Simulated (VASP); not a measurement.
# FeCo3 (P-6m2) in VASP: single point with PBE

Aim: the single point of FeCo3 with PBE.

Everything below comes from runs of VASP 6.6.1. Logs are shortened: lines on timing, memory, paths and dates and some standing lists are left out, and cuts for length are marked.

## 1. The cell of the first run

The structure is hexagonal, space group P-6m2 (No. 187). The conventional cell has a = 2.498 Å, b = 2.498 Å, c = 7.905 Å, α = 90.00°, β = 90.00°, γ = 120.00°. Fe (site symmetry -6m2) has 6 Co at 2.45 Å and 6 Fe at 2.50 Å within 3.2 Å. Within 3.2 Å of Co (site symmetry -6m2) lie 12 Co at 2.45 to 2.50 Å. Within 3.2 Å of Co (site symmetry 3m) lie 3 Fe at 2.45 Å and 9 Co at 2.45 to 2.50 Å.

## 2. Single point, PBE, collinear spin, ferrimagnetic start

INCAR

```
SYSTEM = FeCo3
ALGO = All ; EDIFF = 1E-6
ENCUT = 540 ; GGA = PE
GGA_COMPAT = .FALSE. ; ISEARCH = 1
ISIF = 2 ; ISMEAR = 0
ISPIN = 2 ; KPAR = 4
LASPH = .TRUE. ; LCHARG = .TRUE.
LMAXMIX = 4 ; LORBIT = 11
LREAL = .FALSE. ; LVHAR = .TRUE.
LWAVE = .FALSE. ; MAGMOM = 4 3 3 -3
NBANDS = 30 ; NELM = 300
PREC = Accurate ; SIGMA = 0.1
```

KPOINTS

```
k-points
0
G
  6 6 2
  0 0 0
```

POSCAR

```
FeCo3
1.0
    2.4980250200      0.0000000000      0.0000000000
   -1.2490125100      2.1633531300      0.0000000000
    0.0000000000      0.0000000000      7.9047207400
Fe Co
1 3
Direct
    0.3333333300      0.6666666700      0.5000000000
    0.3333333300      0.6666666700      0.0000000000
    0.6666666700      0.3333333300      0.2500000000
    0.6666666700      0.3333333300      0.7500000000
```

Potentials or basis: VASP PAW PBE potentials, release 64 (Fe, Co).

Run with:

```
cat potpaw_PBE.64/Fe/POTCAR potpaw_PBE.64/Co/POTCAR > POTCAR
mpirun -np 4 vasp_std > vasp.out
```

OUTCAR:

```text
SYSTEM = FeCo3
   EDIFF = 1E-6
   ENCUT = 540
   GGA = PE
   ISIF = 2
   ISMEAR = 0
   ISPIN = 2
   LASPH = .TRUE.
   LORBIT = 11
   LREAL = .FALSE.
   NELM = 300
   PREC = Accurate

 ion  position               nearest neighbor table
   1  0.333  0.667  0.500-   3 2.45   4 2.45   3 2.45   4 2.45   3 2.45   4 2.45
   2  0.333  0.667  0.000-   3 2.45   4 2.45   3 2.45   4 2.45   3 2.45   4 2.45
   3  0.667  0.333  0.250-   1 2.45   2 2.45   1 2.45   2 2.45   1 2.45   2 2.45
   4  0.667  0.333  0.750-   1 2.45   2 2.45   1 2.45   2 2.45   1 2.45   2 2.45

  LATTYP: Found a hexagonal cell.
 ALAT       =     2.4980250200
 C/A-ratio  =     3.1643881373

  Lattice vectors:

 A1 = (   2.4980250200,   0.0000000000,   0.0000000000)
 A2 = (  -1.2490125100,   2.1633531300,   0.0000000000)
 A3 = (   0.0000000000,   0.0000000000,   7.9047207400)

Analysis of symmetry for initial positions (statically):
=====================================================================
 Subroutine PRICEL returns:
 Original cell was already a primitive cell.

 Routine SETGRP: Setting up the symmetry group for a
 hexagonal supercell.

 Subroutine GETGRP returns: Found 12 space group operations
 (whereof 12 operations were pure point group operations)
 out of a pool of 24 trial point group operations.

The static configuration has the point symmetry D_3h.

Analysis of symmetry for dynamics (positions and initial velocities):
=====================================================================
 Subroutine PRICEL returns:
 Original cell was already a primitive cell.

 Routine SETGRP: Setting up the symmetry group for a
 hexagonal supercell.

 Subroutine GETGRP returns: Found 12 space group operations
 (whereof 12 operations were pure point group operations)
 out of a pool of 24 trial point group operations.

The dynamic configuration has the point symmetry D_3h.

Analysis of structural, dynamic, and magnetic symmetry:
=====================================================================
 Subroutine PRICEL returns:
 Original cell was already a primitive cell.

 Routine SETGRP: Setting up the symmetry group for a
 hexagonal supercell.

 Subroutine GETGRP returns: Found  6 space group operations
 (whereof  6 operations were pure point group operations)
 out of a pool of 24 trial point group operations.

The overall configuration has the point symmetry C_3v.

 Subroutine INISYM returns: Found  6 space group operations
 (whereof  6 operations are pure point group operations),
 and found     1 'primitive' translations

----------------------------------------------------------------------------------------

                                     Primitive cell

  volume of cell :      42.7180

  direct lattice vectors                    reciprocal lattice vectors
     2.498025020  0.000000000  0.000000000     0.400316247  0.231122692  0.000000000
    -1.249012510  2.163353130  0.000000000     0.000000000  0.462245385  0.000000000
     0.000000000  0.000000000  7.904720740     0.000000000  0.000000000  0.126506683

  length of vectors
     2.498025020  2.498025023  7.904720740     0.462245385  0.462245385  0.126506683

  position of ions in fractional coordinates (direct lattice)
     0.333333330  0.666666670  0.500000000
     0.333333330  0.666666670  0.000000000
     0.666666670  0.333333330  0.250000000
     0.666666670  0.333333330  0.750000000

  ion indices of the primitive-cell ions
   primitive index   ion index
                 1           1
                 2           2
                 3           3
                 4           4

----------------------------------------------------------------------------------------

 KPOINTS: k-points

Automatic generation of k-mesh.
 Grid dimensions read from file:
 generate k-points for:    6    6    2

 Generating k-lattice:

  Cartesian coordinates                     Fractional coordinates (reciprocal lattice)
     0.066719374  0.038520449  0.000000000     0.166666667 -0.000000000  0.000000000
     0.000000000  0.077040897  0.000000000     0.000000000  0.166666667  0.000000000
     0.000000000  0.000000000  0.063253341     0.000000000  0.000000000  0.500000000

  Length of vectors
     0.077040898  0.077040897  0.063253341

  Shift w.r.t. Gamma in fractional coordinates (k-lattice)
     0.000000000  0.000000000  0.000000000

 Subroutine IBZKPT returns following result:
 ===========================================

 Found     14 irreducible k-points:

 Following reciprocal coordinates:
            Coordinates               Weight
  0.000000  0.000000  0.000000      1.000000
  0.166667 -0.000000  0.000000      6.000000
  0.333333  0.000000  0.000000      6.000000
  0.500000 -0.000000  0.000000      3.000000
  0.166667  0.166667  0.000000      6.000000
  0.333333  0.166667  0.000000     12.000000
  0.333333  0.333333  0.000000      2.000000
  0.000000  0.000000  0.500000      1.000000
  0.166667 -0.000000  0.500000      6.000000
  0.333333  0.000000  0.500000      6.000000
  0.500000 -0.000000  0.500000      3.000000
  0.166667  0.166667  0.500000      6.000000
  0.333333  0.166667  0.500000     12.000000
  0.333333  0.333333  0.500000      2.000000
   k-points           NKPTS =     14   k-points in BZ     NKDIM =     14   number of bands    NBANDS=     30
   number of dos      NEDOS =    301   number of ions     NIONS =      4
   total plane-waves  NPLWV =  24000
   dimension x,y,z NGX =    20 NGY =   20 NGZ =   60
   dimension x,y,z NGXF=    40 NGYF=   40 NGZF=  120
   ions per type =               1   3
   NGX,Y,Z   is equivalent  to a cutoff of  13.31, 13.31, 12.62 a.u.
   NGXF,Y,Z  is equivalent  to a cutoff of  26.62, 26.62, 25.24 a.u.
 SYSTEM =  FeCo3
   PREC   = accura    normal or accurate (medium, high low for compatibility)
   ISTART =      0    job   : 0-new  1-cont  2-samecut
   ICHARG =      2    charge: 1-file 2-atom 10-const
   ISPIN  =      2    spin polarized calculation?
   LNONCOLLINEAR =      F non collinear calculations
   LSORBIT =      F    spin-orbit coupling
   LASPH  =      T    aspherical Exc in radial PAW
   ENCUT  =  540.0 eV  39.69 Ry    6.30 a.u.   4.73  4.73 14.98*2*pi/ulx,y,z
   NELM   =    300;   NELMIN=  2; NELMDL= -5     # of ELM steps
   EDIFF  = 0.1E-05   stopping-criterion for ELM
   LREAL  =      F    real-space projection
   EDIFFG = 0.1E-04   stopping-criterion for IOM
   NSW    =      0    number of steps for IOM
   IBRION =     -1    ionic relax: 0-MD 1-quasi-New 2-CG
   NFREE  =      0    steps in history (QN), initial steepest desc. (CG)
   ISIF   =      2    stress and relaxation
   ISYM   =      2    0-nonsym 1-usesym 2-fastsym
   POTIM  = 0.5000    time-step for ionic-motion
   TEBEG  =    0.0;   TEEND  =   0.0 temperature during run
   PSTRESS=    0.0 pullay stress
   NELECT =      35.0000    total number of electrons
   NUPDOWN=      -1.0000    fix difference up-down
   EMIN   =  10.00;   EMAX   =-10.00  energy-range for DOS
   EFERMI =   0.00;   METHOD = LEGACY
   ISMEAR =     0;   SIGMA  =   0.10  broadening in eV -4-tet -1-fermi 0-gaus
   EFERMI_NEDOS =   21; number of points for ismear=-14 and -15
   IALGO  =     58    algorithm
   IMIX   =      4    mixing-type and parameters
     AMIX     =   0.40;   BMIX     =  1.00
     AMIX_MAG =   1.60;   BMIX_MAG =  1.00
  volume/ion in A,a.u.               =      10.68        72.07
  Fermi-wavevector in a.u.,A,eV,Ry     =   1.531889  2.894850 31.928569  2.346684
  Thomas-Fermi vector in A             =   2.639171
   LORBIT       =     11    0 simple, 1 ext, 2 COOP (PROOUT), +10 PAW based schemes
   GGA     = PE    functional components
   LHFCALC =     F    Hartree Fock is set to
   AEXX    =    0.0000 exact exchange contribution
   IVDW    =     0    specifies the selected vdW correction
   LEPSILON=     F    determine dielectric tensor
   LRPA    =     F    only Hartree local field effects (RPA)
 spin polarized calculation
 Gauss-broadening in eV      SIGMA  =   0.10
  energy-cutoff  :      540.00
  volume of cell :       42.72
 maximum number of plane-waves:      1253
 NGX is ok and might be reduce to    20
   NGX =  9   NGY =  9   NGZ = 29

 number of electron      34.9999990 magnetization       6.9077703

 Free energy of the ion-electron system (eV)
  ---------------------------------------------------
  ext. energy  EPLUGINS =         0.00000000
  ---------------------------------------------------
  free energy    TOTEN  =       -29.14517737 eV

  energy without entropy =      -29.13229179  energy(sigma->0) =      -29.13873458

 E-fermi :   9.4285     XC(G=0): -13.4833

 val. band max:        9.3975174836   @ k =   0.1667  -0.0000   0.0000
 cond. band min:       9.4675924565   @ k =   0.5000  -0.0000   0.0000
 fundamental gap:      0.0700749729
 Fermi energy:         9.4285429958

 spin component 1

 k-point     1 :       0.0000    0.0000    0.0000
  band No.  band energies     occupation
      1       0.5225      1.00000
      2       2.8316      1.00000
      3       2.8847      1.00000
      4       4.3348      1.00000
      5       6.7157      1.00000
      6       6.7184      1.00000
[... 415 lines left out ...]
      6       5.6331      1.00000
[... 21 lines left out ...]
     28      19.7713      0.00000
     29      20.5752      0.00000
 Fermi energy:         9.4285429958

 spin component 2

 k-point     1 :       0.0000    0.0000    0.0000
  band No.  band energies     occupation
      1       0.5727      1.00000
      2       2.9217      1.00000
      3       3.0758      1.00000
      4       5.3444      1.00000
      5       8.0535      1.00000
      6       8.1966      1.00000
[... 415 lines left out ...]
      6       6.8521      1.00000
[... 21 lines left out ...]
     28      20.4706      0.00000
     29      21.1668      0.00000
 [bands above 29 left out]

------------------------ aborting loop because EDIFF is reached ----------------------------------------

  FORCE on cell =-STRESS in cart. coord.  units (eV):
  Direction    XX          YY          ZZ          XY          YZ          ZX
  --------------------------------------------------------------------------------------
  -------------------------------------------------------------------------------------
  Total        0.9349803      0.9349803      3.4881467      0.0000000      0.0000000      0.0000000
  in kB       35.0672981     35.0672982    130.8261605      0.0000000      0.0000000      0.0000000
  external PRESSURE =      66.9869189 kB  Pullay stress =       0.0000000 kB

 VOLUME and BASIS-vectors are now :
 -----------------------------------------------------------------------------
  energy-cutoff  :      540.00
  volume of cell :       42.72
      direct lattice vectors                 reciprocal lattice vectors
     2.498025020  0.000000000  0.000000000     0.400316247  0.231122692  0.000000000
    -1.249012510  2.163353130  0.000000000     0.000000000  0.462245385  0.000000000
     0.000000000  0.000000000  7.904720740     0.000000000  0.000000000  0.126506683

 POSITION                                       TOTAL-FORCE (eV/Angst)
 -----------------------------------------------------------------------------------
     -0.00000      1.44224      3.95236         0.000000     -0.000000      0.000049
     -0.00000      1.44224      0.00000        -0.000000      0.000000     -0.000003
      1.24901      0.72112      1.97618        -0.000000      0.000000     -0.487493
      1.24901      0.72112      5.92854        -0.000000      0.000000      0.487447
 -----------------------------------------------------------------------------------
    total drift:                                0.000000     -0.000000     -0.000012

  FREE ENERGIE OF THE ION-ELECTRON SYSTEM (eV)
  ---------------------------------------------------
  free  energy   TOTEN  =       -29.1451773683 eV

  energy  without entropy=      -29.1322888112  energy(sigma->0) =      -29.13873309

 total charge

# of ion       s       p       d       tot
------------------------------------------
    1        0.509   0.565   6.290   7.364
    2        0.495   0.529   7.281   8.304
    3        0.500   0.537   7.298   8.334
    4        0.500   0.537   7.298   8.334
--------------------------------------------------
tot          2.003   2.168  28.165  32.337

 magnetization (x)

# of ion       s       p       d       tot
------------------------------------------
    1       -0.014  -0.041   2.291   2.236
    2       -0.019  -0.052   1.666   1.595
    3       -0.021  -0.052   1.625   1.552
    4       -0.021  -0.052   1.625   1.552
--------------------------------------------------
tot         -0.075  -0.198   7.206   6.934
```

Wall time 9 min (4 MPI ranks of AMD EPYC, shared host); peak memory 0.19 GiB.

Results:

* Free energy: -29.1452 eV
* Pressure: 6.7 GPa
* Largest force: 0.487 eV/Å
* Net moment: 6.91 μB per cell
* Site moments: Fe +2.24; Co +1.59, +1.55 (each value once) μB
* Valence electrons inside the program's atomic spheres: Fe 7.36; Co 8.30, 8.33 (each value once)

Forces in eV/Å, atoms in the order of the input:
```
Fe   0.000  0.000  0.000
Co   0.000  0.000  0.000
Co   0.000  0.000 -0.487
Co   0.000  0.000  0.487
```

Stress tensor (GPa, compression positive):
```
 3.51  0.00  0.00
 0.00  3.51  0.00
 0.00  0.00 13.08
```

Caveat: the k points lie up to 0.48 Å⁻¹ apart.
